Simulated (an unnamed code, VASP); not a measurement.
## One calculation of CrO2, two programs

```
Cr O
1.0
     2.89050    0.00000    0.00000
    -1.44525    2.50325    0.00000
     0.00000    0.00000    4.61725
Cr O
1 2
Direct
  0.00000 0.00000 0.00000
  0.33333 0.66667 0.74214
  0.66667 0.33333 0.25786
```

Alike in both runs: task single point; functional PBE; dispersion D3(BJ); k mesh 6 × 6 × 4; occupations gaussian, width 0.1 eV; collinear spin.

|  | VASP | unnamed code |
| --- | --- | --- |
| version | VASP 6.6.1 | unnamed code |
| potentials or method | VASP PAW PBE potentials, release 64 (Cr_pv, O) | scalar-relativistic, plane waves, PAW |
| plane-wave cutoff (eV) | 520 | 420 |
| valence electrons in the cell | 24 | 26 |

VASP gave:

| Property | Result |
| --- | --- |
| gap on the k mesh at the Fermi level (eV) | none |
| pressure (GPa) | -26.0 |
| traceless stress, the component that is largest in VASP (GPa) | -12.85 |
| rms of the force components (eV/Å) | 1.699 |
| net moment per atom (μB) | 0.67 |
| size of the moment on the site where the two differ most (μB) | 2.14 |

**Question.** Which values does the unnamed code return?

**Answer.** gap on the k mesh at the Fermi level (eV): none; pressure (GPa): -26.5; traceless stress, the component that is largest in VASP (GPa): -12.71; rms of the force components (eV/Å): 1.732; net moment per atom (μB): 0.67; size of the moment on the site where the two differ most (μB): 1.86.

Site moments also hang on the region over which each program counts them. Atom by atom the forces differ by 0.033 eV/Å (rms over components). A gap of «none» marks a metal or a gap that the smearing closes. VASP's potentials hold 24 valence electrons a cell and the unnamed code's 26, so a difference there can come from the potentials and not from the codes.

The k mesh is coarse, so the values compare programs but aren't converged.

Time and hardware:

|  | VASP | unnamed code |
| --- | --- | --- |
| wall time | not given | 3.3 s |
| run on | 1 core | 1 thread |
| processor | Intel Xeon Platinum 8259CL (Skylake/Cascade Lake) | Intel Xeon Platinum 8259CL (Skylake/Cascade Lake) |
| launch command | `mpirun -np 1 vasp_std > vasp.out` | `dft run input.yaml --threads 1 --pin off --max-ram 2048MiB --backend cpu --events-out ev --progress --plain --runs-dir out` |

Each run was timed once on a shared host, so it is rough. A time includes anything else that the run computed. The unnamed code was a development build. These times show the scale of the cost.
